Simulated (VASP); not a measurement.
# In2P3 (P-3m1) in VASP: further runs

In2P3 is run at these levels: PBE; tasks: single point, relaxation of cell and atoms.

Program: VASP 6.6.1. These are calculated values, not measurements. Logs are shortened: lines on timing, memory, paths and dates and some standing lists are left out, and cuts for length are marked.

**1. The cell of the first run**

It takes space group P-3m1 (No. 164, trigonal). Conventional cell: a = 3.800 Å, b = 3.800 Å, c = 8.857 Å, α = 90.00°, β = 90.00°, γ = 120.00°. In (site symmetry 3m) has 7 P at 2.70 to 3.38 Å within 3.6 Å. Within 3.6 Å of P (site symmetry -3m) lie 6 In at 2.70 Å. Within 3.4 Å of P (site symmetry 3m) lie 3 P at 2.43 Å and 4 In at 3.20 to 3.38 Å.

**2. Single point, PBE**

INCAR

```
PREC     = Accurate       # precision mode
ENCUT    = 520            # plane-wave cutoff, eV
EDIFF    = 1E-6           # SCF threshold, eV
ISMEAR   = 0              # smearing method
SIGMA    = 0.1            # smearing width, eV
LREAL    = F              # projectors in reciprocal space
LASPH    = T              # aspherical terms in the spheres
NELM     = 80             # most SCF steps
ALGO     = Normal         # electronic algorithm
ISIF     = 2              # what is computed and relaxed
LWAVE    = F              # write WAVECAR
LCHARG   = F              # write CHGCAR
GGA      = PE             # functional
NBANDS   = 28             # bands
```

KPOINTS

```
Automatic mesh
0
Gamma
  12 12 4
```

POSCAR

```
In2P3
1.0
    3.8003290680      0.0000000000      0.0000000000
   -1.9001645340      3.2911815157      0.0000000000
    0.0000000000      0.0000000000      8.8566541420
In P
2 3
Direct
    0.3333333333      0.6666666667      0.1774217448
    0.6666666667      0.3333333333      0.8225782552
    0.0000000000      0.0000000000      0.0000000000
    0.3333333333      0.6666666667      0.5589717691
    0.6666666667      0.3333333333      0.4410282309
```

Potentials or basis: VASP PAW PBE potentials, release 64 (In_d, P).

Started as:

```sh
> cat potpaw_PBE.64/In_d/POTCAR potpaw_PBE.64/P/POTCAR > POTCAR
> mpirun -np 1 vasp_std > vasp.out
```

OUTCAR:

```text
PREC = Accurate
   ENCUT = 520
   EDIFF = 1E-6
   ISMEAR = 0
   LREAL = F
   LASPH = T
   NELM = 80
   ISIF = 2
   GGA = PE

 ion  position               nearest neighbor table
   1  0.333  0.667  0.177-   3 2.70   3 2.70   3 2.70   5 3.20   5 3.20   5 3.20   4 3.38   2 3.83
                             2 3.83   2 3.83
   2  0.667  0.333  0.823-   3 2.70   3 2.70   3 2.70   4 3.20   4 3.20   4 3.20   5 3.38   1 3.83
                             1 3.83   1 3.83
   3  0.000  0.000  0.000-   1 2.70   2 2.70   2 2.70   1 2.70   2 2.70   1 2.70
   4  0.333  0.667  0.559-   5 2.43   5 2.43   5 2.43   2 3.20   2 3.20   2 3.20   1 3.38
   5  0.667  0.333  0.441-   4 2.43   4 2.43   4 2.43   1 3.20   1 3.20   1 3.20   2 3.38

  LATTYP: Found a hexagonal cell.
 ALAT       =     3.8003290680
 C/A-ratio  =     2.3304966448

  Lattice vectors:

 A1 = (   3.8003290680,   0.0000000000,   0.0000000000)
 A2 = (  -1.9001645340,   3.2911815157,   0.0000000000)
 A3 = (   0.0000000000,   0.0000000000,   8.8566541420)

Analysis of symmetry for initial positions (statically):
=====================================================================
 Subroutine PRICEL returns:
 Original cell was already a primitive cell.

 Routine SETGRP: Setting up the symmetry group for a
 hexagonal supercell.

 Subroutine GETGRP returns: Found 12 space group operations
 (whereof 12 operations were pure point group operations)
 out of a pool of 24 trial point group operations.

The static configuration has the point symmetry D_3d.

Analysis of symmetry for dynamics (positions and initial velocities):
=====================================================================
 Subroutine PRICEL returns:
 Original cell was already a primitive cell.

 Routine SETGRP: Setting up the symmetry group for a
 hexagonal supercell.

 Subroutine GETGRP returns: Found 12 space group operations
 (whereof 12 operations were pure point group operations)
 out of a pool of 24 trial point group operations.

The dynamic configuration has the point symmetry D_3d.

 Subroutine INISYM returns: Found 12 space group operations
 (whereof 12 operations are pure point group operations),
 and found     1 'primitive' translations

----------------------------------------------------------------------------------------

                                     Primitive cell

  volume of cell :     110.7752

  direct lattice vectors                    reciprocal lattice vectors
     3.800329068  0.000000000  0.000000000     0.263135108  0.151921125  0.000000000
    -1.900164534  3.291181516  0.000000000     0.000000000  0.303842251  0.000000000
     0.000000000  0.000000000  8.856654142     0.000000000  0.000000000  0.112909456

  length of vectors
     3.800329068  3.800329068  8.856654142     0.303842251  0.303842251  0.112909456

  position of ions in fractional coordinates (direct lattice)
     0.333333333  0.666666667  0.177421745
     0.666666667  0.333333333  0.822578255
     0.000000000  0.000000000  0.000000000
     0.333333333  0.666666667  0.558971769
     0.666666667  0.333333333  0.441028231

  ion indices of the primitive-cell ions
   primitive index   ion index
                 1           1
                 2           2
                 3           3
                 4           4
                 5           5

----------------------------------------------------------------------------------------

 KPOINTS: Automatic mesh

Automatic generation of k-mesh.
 Grid dimensions read from file:
 generate k-points for:   12   12    4

 Generating k-lattice:

  Cartesian coordinates                     Fractional coordinates (reciprocal lattice)
     0.021927926  0.012660094  0.000000000     0.083333333  0.000000000  0.000000000
     0.000000000  0.025320188  0.000000000     0.000000000  0.083333333  0.000000000
     0.000000000  0.000000000  0.028227364     0.000000000  0.000000000  0.250000000

  Length of vectors
     0.025320188  0.025320188  0.028227364

  Shift w.r.t. Gamma in fractional coordinates (k-lattice)
     0.000000000  0.000000000  0.000000000

 Subroutine IBZKPT returns following result:
 ===========================================

 Found     69 irreducible k-points:

 Following reciprocal coordinates:
            Coordinates               Weight
  0.000000  0.000000  0.000000      1.000000
  0.083333 -0.000000  0.000000      6.000000
  0.166667 -0.000000  0.000000      6.000000
  0.250000  0.000000  0.000000      6.000000
  0.333333  0.000000  0.000000      6.000000
  0.416667  0.000000  0.000000      6.000000
[... 16 lines left out ...]
  0.166667 -0.000000  0.250000      6.000000
  0.000000  0.166667  0.250000      6.000000
 [... further k-points ...]
   k-points           NKPTS =     69   k-points in BZ     NKDIM =     69   number of bands    NBANDS=     28
   number of dos      NEDOS =    301   number of ions     NIONS =      5
   total plane-waves  NPLWV =  54880
   dimension x,y,z NGX =    28 NGY =   28 NGZ =   70
   dimension x,y,z NGXF=    56 NGYF=   56 NGZF=  140
   ions per type =               2   3
   NGX,Y,Z   is equivalent  to a cutoff of  12.25, 12.25, 13.14 a.u.
   NGXF,Y,Z  is equivalent  to a cutoff of  24.50, 24.50, 26.28 a.u.
 SYSTEM =  unknown system
   PREC   = accura    normal or accurate (medium, high low for compatibility)
   ISTART =      0    job   : 0-new  1-cont  2-samecut
   ICHARG =      2    charge: 1-file 2-atom 10-const
   ISPIN  =      1    spin polarized calculation?
   LNONCOLLINEAR =      F non collinear calculations
   LSORBIT =      F    spin-orbit coupling
   LASPH  =      T    aspherical Exc in radial PAW
   ENCUT  =  520.0 eV  38.22 Ry    6.18 a.u.   7.07  7.07 16.47*2*pi/ulx,y,z
   NELM   =     80;   NELMIN=  2; NELMDL= -5     # of ELM steps
   EDIFF  = 0.1E-05   stopping-criterion for ELM
   LREAL  =      F    real-space projection
   EDIFFG = 0.1E-04   stopping-criterion for IOM
   NSW    =      0    number of steps for IOM
   IBRION =     -1    ionic relax: 0-MD 1-quasi-New 2-CG
   NFREE  =      0    steps in history (QN), initial steepest desc. (CG)
   ISIF   =      2    stress and relaxation
   ISYM   =      2    0-nonsym 1-usesym 2-fastsym
   POTIM  = 0.5000    time-step for ionic-motion
   TEBEG  =    0.0;   TEEND  =   0.0 temperature during run
   PSTRESS=    0.0 pullay stress
   NELECT =      41.0000    total number of electrons
   NUPDOWN=      -1.0000    fix difference up-down
   EMIN   =  10.00;   EMAX   =-10.00  energy-range for DOS
   EFERMI =   0.00;   METHOD = LEGACY
   ISMEAR =     0;   SIGMA  =   0.10  broadening in eV -4-tet -1-fermi 0-gaus
   EFERMI_NEDOS =   21; number of points for ismear=-14 and -15
   IALGO  =     38    algorithm
   IMIX   =      4    mixing-type and parameters
     AMIX     =   0.40;   BMIX     =  1.00
     AMIX_MAG =   1.60;   BMIX_MAG =  1.00
  volume/ion in A,a.u.               =      22.16       149.51
  Fermi-wavevector in a.u.,A,eV,Ry     =   1.175408  2.221199 18.797582  1.381583
  Thomas-Fermi vector in A             =   2.311789
   LORBIT       =      0    0 simple, 1 ext, 2 COOP (PROOUT), +10 PAW based schemes
   GGA     = PE    functional components
   LHFCALC =     F    Hartree Fock is set to
   AEXX    =    0.0000 exact exchange contribution
   IVDW    =     0    specifies the selected vdW correction
   LEPSILON=     F    determine dielectric tensor
   LRPA    =     F    only Hartree local field effects (RPA)
 non-spin polarized calculation
 Gauss-broadening in eV      SIGMA  =   0.10
  energy-cutoff  :      520.00
  volume of cell :      110.78
 maximum number of plane-waves:      3009
   NGX = 15   NGY = 15   NGZ = 33

 number of electron      40.9999992 magnetization

 Free energy of the ion-electron system (eV)
  ---------------------------------------------------
  ext. energy  EPLUGINS =         0.00000000
  ---------------------------------------------------
  free energy    TOTEN  =       -20.31979629 eV

  energy without entropy =      -20.30834188  energy(sigma->0) =      -20.31406909

 E-fermi :   6.7225     XC(G=0):  -9.9955

 val. band max:        6.7193991338   @ k =   0.2500   0.0833   0.2500
 cond. band min:       6.7248085665   @ k =   0.2500   0.0000   0.2500
 fundamental gap:      0.0054094327
 Fermi energy:         6.7224666467

 k-point     1 :       0.0000    0.0000    0.0000
  band No.  band energies     occupation
      1      -7.7451      2.00000
      2      -7.7309      2.00000
      3      -7.7309      2.00000
      4      -7.6932      2.00000
      5      -7.6911      2.00000
      6      -7.6911      2.00000
[... 20 lines left out ...]
     27      11.1453      0.00000
     28      12.4673      0.00000

 k-point     2 :       0.0833   -0.0000    0.0000
  band No.  band energies     occupation
      1      -7.7511      2.00000
      2      -7.7287      2.00000
      3      -7.7251      2.00000
      4      -7.6972      2.00000
      5      -7.6891      2.00000
      6      -7.6847      2.00000
[... 20 lines left out ...]
     27      11.2201      0.00000
     28      12.1009      0.00000

 k-point     3 :       0.1667   -0.0000    0.0000
  band No.  band energies     occupation
      1      -7.7892      2.00000
      2      -7.7121      2.00000
      3      -7.7118      2.00000
      4      -7.7068      2.00000
      5      -7.6885      2.00000
      6      -7.6707      2.00000
[... 20 lines left out ...]
     27      11.2309      0.00000
     28      11.8215      0.00000

 k-point     4 :       0.2500    0.0000    0.0000
  band No.  band energies     occupation
      1      -7.8443      2.00000
      2      -7.7275      2.00000
      3      -7.7059      2.00000
      4      -7.7044      2.00000
      5      -7.6768      2.00000
      6      -7.6580      2.00000
[... 578 lines left out ...]
     27      11.2224      0.00000
     28      12.4970      0.00000

 k-point    23 :       0.1667   -0.0000    0.2500
  band No.  band energies     occupation
      1      -7.7896      2.00000
      2      -7.7277      2.00000
      3      -7.7123      2.00000
      4      -7.6963      2.00000
      5      -7.6846      2.00000
      6      -7.6704      2.00000
[... 20 lines left out ...]
     27      11.0586      0.00000
     28      11.7858      0.00000

 k-point    24 :       0.0000    0.1667    0.2500
  band No.  band energies     occupation
      1      -7.7858      2.00000
      2      -7.7301      2.00000
      3      -7.7120      2.00000
      4      -7.7034      2.00000
      5      -7.6763      2.00000
      6      -7.6707      2.00000
[... 20 lines left out ...]
     27      11.5270      0.00000
     28      11.9127      0.00000

 [... further k-points ...]

------------------------ aborting loop because EDIFF is reached ----------------------------------------

  FORCE on cell =-STRESS in cart. coord.  units (eV):
  Direction    XX          YY          ZZ          XY          YZ          ZX
  --------------------------------------------------------------------------------------
  -------------------------------------------------------------------------------------
  Total       -0.0483189     -0.0483189     -0.0244187      0.0000000      0.0000000     -0.0000000
  in kB       -0.6988513     -0.6988513     -0.3531755      0.0000000      0.0000000     -0.0000000
  external PRESSURE =      -0.5836260 kB  Pullay stress =       0.0000000 kB

 VOLUME and BASIS-vectors are now :
 -----------------------------------------------------------------------------
  energy-cutoff  :      520.00
  volume of cell :      110.78
      direct lattice vectors                 reciprocal lattice vectors
     3.800329068  0.000000000  0.000000000     0.263135108  0.151921125  0.000000000
    -1.900164534  3.291181516  0.000000000     0.000000000  0.303842251  0.000000000
     0.000000000  0.000000000  8.856654142     0.000000000  0.000000000  0.112909456

 POSITION                                       TOTAL-FORCE (eV/Angst)
 -----------------------------------------------------------------------------------
     -0.00000      2.19412      1.57136        -0.000000      0.000000     -0.008880
      1.90016      1.09706      7.28529        -0.000000     -0.000000      0.008880
      0.00000      0.00000      0.00000         0.000000      0.000000      0.000000
     -0.00000      2.19412      4.95062         0.000000      0.000000     -0.017932
      1.90016      1.09706      3.90603         0.000000     -0.000000      0.017932
 -----------------------------------------------------------------------------------
    total drift:                                0.000000     -0.000000      0.000000

  FREE ENERGIE OF THE ION-ELECTRON SYSTEM (eV)
  ---------------------------------------------------
  free  energy   TOTEN  =       -20.3197962888 eV

  energy  without entropy=      -20.3083418844  energy(sigma->0) =      -20.31406909
```

Run time: 3.3 min. Hardware: 1 thread of Intel Xeon Platinum 8488C (Sapphire Rapids), shared host; peak memory 0.33 GiB.

What came out:

```
Free energy            : -20.3198 eV
Pressure               : -0.1 GPa
Largest force          : 0.018 eV/Å
Band gap on the k mesh : zero (an odd number of electrons rules out a gap without spin polarisation)
```

Forces on the atoms (eV/Å):
```
In   0.000  0.000 -0.009
In   0.000  0.000  0.009
P    0.000  0.000  0.000
P    0.000  0.000 -0.018
P    0.000  0.000  0.018
```

Levels at points of the mesh, in eV from the Fermi level:
| k point | band 16 | band 17 | band 18 | band 19 | band 20 | band 21 | band 22 | band 23 | band 24 | band 25 |
| --- | --- | --- | --- | --- | --- | --- | --- | --- | --- | --- |
| (0.00, 0.00, 0.00) | -2.86 | -2.86 | -1.51 | -0.22 | -0.22 | 1.09 | 1.09 | 1.22 | 3.17 | 3.30 |
| (0.50, 0.00, 0.00) | -4.33 | -4.20 | -1.98 | -1.93 | -1.61 | -0.69 | -0.32 | 1.40 | 1.88 | 2.97 |
| (0.00, 0.00, 0.50) | -2.87 | -2.65 | -1.28 | -0.21 | -0.21 | 0.40 | 1.09 | 1.09 | 3.00 | 3.52 |
| (0.50, 0.00, 0.50) | -4.18 | -3.60 | -3.37 | -3.09 | -1.70 | -0.52 | 1.56 | 1.67 | 2.14 | 2.47 |

Caveat: spin-orbit coupling is left out, which moves the levels of the heavy elements; an odd number of electrons without spin polarisation forces a metal; a magnetic or distorted state may lie lower.

**3. Relaxation of cell and atoms, PBE**

INCAR

```
SYSTEM = In2P3
PREC = Accurate
ENCUT = 600
EDIFF = 1E-6
ISMEAR = 0
SIGMA = 0.1
LREAL = .FALSE.
LASPH = .TRUE.
NELM = 80
ALGO = Normal
ISIF = 3
LWAVE = .FALSE.
LCHARG = .FALSE.
GGA = PE
IBRION = 2
NSW = 100
EDIFFG = -0.01
```

KPOINTS

```
Automatic mesh
0
G
  12 12 4
  0 0 0
```

POSCAR

```
In2P3
1.0
    3.7896796402      0.0000000000      0.0000000000
   -1.8948398201      3.2819588406      0.0000000000
    0.0000000000      0.0000000000      8.8971105277
In P
2 3
Direct
    0.3333333333      0.6666666667      0.1759786852
    0.6666666667      0.3333333333      0.8240213148
    0.0000000000      0.0000000000      0.0000000000
    0.3333333333      0.6666666667      0.5585885070
    0.6666666667      0.3333333333      0.4414114930
```

Potentials or basis: VASP PAW PBE potentials, release 64 (In_d, P).

Started as:

```sh
> cat potpaw_PBE.64/In_d/POTCAR potpaw_PBE.64/P/POTCAR > POTCAR
> mpirun -np 1 vasp_std > vasp.out
```

Wall time 9.3 min (1 thread of Intel Xeon Platinum 8488C (Sapphire Rapids), shared host); peak memory 0.39 GiB.

The run converged. Its results:

```yaml
Free_energy: -20.3202 eV
Relaxed_volume: 22.18 Å³/atom
Relaxed_cell: a = 3.799 Å, b = 3.799 Å, c = 8.871 Å, α = 90.00°, β = 90.00°, γ = 120.00°
Space_group_after_relaxing_to_0.1_Å: P-3m1 (No. 164)
Energy_gained_by_relaxing: 0.3 meV/atom
Ionic_steps: 5
Pressure_after_relaxing: 0.0 GPa
Largest_force_after_relaxing: 0.005 eV/Å
Band_gap_on_the_k_mesh: zero (an odd number of electrons rules out a gap without spin polarisation)
```

Forces in eV/Å, atoms in the order of the input:
```
In   0.000  0.000  0.005
In   0.000  0.000 -0.005
P    0.000  0.000  0.000
P    0.000  0.000 -0.003
P    0.000  0.000  0.003
```

The path:
| step | energy change (eV) | largest force (eV/Å) | pressure (GPa) | volume (Å³) |
| --- | --- | --- | --- | --- |
| 1 | 0.0000 | 0.0745 | 0.29 | 110.66 |
| 2 | -0.0008 | 0.0192 | -0.12 | 111.31 |
| 3 | -0.0008 | 0.0280 | -0.07 | 111.22 |
| 4 | -0.0010 | 0.0213 | -0.06 | 111.13 |
| 5 | -0.0013 | 0.0045 | -0.01 | 110.88 |

Final structure:
```
CELL_PARAMETERS angstrom
3.79899 0.00000 0.00000
-1.89949 3.29002 0.00000
0.00000 0.00000 8.87138
ATOMIC_POSITIONS crystal
In 0.33333 0.66667 0.17709
In 0.66667 0.33333 0.82291
P 0.00000 0.00000 0.00000
P 0.33333 0.66667 0.55875
P 0.66667 0.33333 0.44125
```

Levels at points of the mesh, in eV from the Fermi level:
| k point | band 19 | band 20 | band 21 | band 22 | band 23 | band 24 |
| --- | --- | --- | --- | --- | --- | --- |
| (0.00, 0.00, 0.00) | -0.22 | -0.22 | 1.10 | 1.10 | 1.22 | 3.17 |
| (0.50, 0.00, 0.00) | -1.93 | -1.61 | -0.69 | -0.32 | 1.39 | 1.90 |
| (0.00, 0.00, 0.50) | -0.21 | -0.21 | 0.38 | 1.10 | 1.10 | 2.99 |
| (0.50, 0.00, 0.50) | -3.08 | -1.70 | -0.52 | 1.56 | 1.67 | 2.13 |

Caveat: spin-orbit coupling is left out, which moves the levels of the heavy elements; an odd number of electrons without spin polarisation forces a metal; a magnetic or distorted state may lie lower.
